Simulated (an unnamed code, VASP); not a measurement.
Si3Sb2: VASP beside the unnamed code

File INCAR:

```
SYSTEM = Si3Sb2
ALGO     = Normal         ! electronic algorithm
EDIFF    = 1E-7           ! SCF threshold, eV
ENCUT    = 520            ! plane-wave cutoff, eV
GGA      = PE             ! functional
ISIF     = 2              ! what is computed and relaxed
ISMEAR   = 0              ! smearing method
LASPH    = .TRUE.         ! aspherical terms in the spheres
LCHARG   = .FALSE.        ! write CHGCAR
LREAL    = .FALSE.        ! projectors in reciprocal space
LWAVE    = .FALSE.        ! write WAVECAR
NBANDS   = 19             ! bands
NELM     = 100            ! most SCF steps
PREC     = Accurate       ! precision mode
SIGMA    = 0.1            ! smearing width, eV
```

KPOINTS

```
k-points
0
G
  6 6 4
  0 0 0
```

The input POSCAR:

```
Si3Sb2
1.0
    4.1767117953      0.0000000000      0.0000000000
   -2.0883558977      3.6171385190      0.0000000000
    0.0000000000      0.0000000000      6.4982851029
Si Sb
3 2
Direct
    0.0000000000      0.0000000000      0.0000000000
    0.3333333333      0.6666666667      0.6450000000
    0.6666666667      0.3333333333      0.3550000000
    0.3333333333      0.6666666667      0.2450000000
    0.6666666667      0.3333333333      0.7550000000
```

Input for the unnamed code:

```yaml
crystal:
  lattice:
    - [4.1767117953, 0.0, 0.0]
    - [-2.0883558977, 3.617138519, 0.0]
    - [0.0, 0.0, 6.4982851029]
  atoms:
    - { symbol: Si, position: [0.0, 0.0, 0.0] }
    - { symbol: Si, position: [0.3333333333, 0.6666666667, 0.645] }
    - { symbol: Si, position: [0.6666666667, 0.3333333333, 0.355] }
    - { symbol: Sb, position: [0.3333333333, 0.6666666667, 0.245] }
    - { symbol: Sb, position: [0.6666666667, 0.3333333333, 0.755] }
basis:
  ecutwfc: 420
kpoints:
  mp_grid: { grid: [6, 6, 4] }
hamiltonian:
  xc: pbe
scf:
  occupations: { method: gaussian, width: 0.1 }
  lower_state_search: "off"
output:
  forces: true
  stress: true
  eigenvalues: true
```

Alike in both runs: task single point; functional PBE; k mesh 6 × 6 × 4; occupations gaussian, width 0.1 eV; no spin polarisation.

|  | VASP | unnamed code |
| --- | --- | --- |
| version | VASP 6.6.1 | unnamed code |
| potentials or method | VASP PAW PBE potentials, release 64 (Si, Sb) | scalar-relativistic, plane waves, PAW |
| plane-wave cutoff (eV) | 520 | 420 |
| valence electrons in the cell | 22 | 42 |

```tsv
	VASP	unnamed code	unnamed code less VASP
gap on the k mesh at the Fermi level (eV)	none	none	-
pressure (GPa)	20.2	19.7	-0.50
traceless stress, the component that is largest in VASP (GPa)	-5.15	-5.06	+0.094
rms of the force components (eV/Å)	0.853	0.829	-0.0244
```

Atom by atom the forces differ by 0.025 eV/Å (rms over components). A gap of «none» marks a metal or a gap that the smearing closes. With one functional, cell and mesh, what is left measures potentials, basis and numerics. VASP's potentials hold 22 valence electrons a cell and the unnamed code's 42, so a difference there can come from the potentials and not from the codes.

Neither program's run includes spin-orbit coupling.

Time and hardware:

- unnamed code: 4.3 s of wall time on 1 thread of an Arm Neoverse V1, started by `dft run input.yaml --threads 1 --pin off --max-ram 2560MiB --backend cpu --events-out ev --progress --plain --runs-dir out`.

Each time is that of a single run on a host shared with other jobs, which can slow it. A run may also have computed things that aren't shown. The unnamed code was a development build. These times show the scale of the cost.
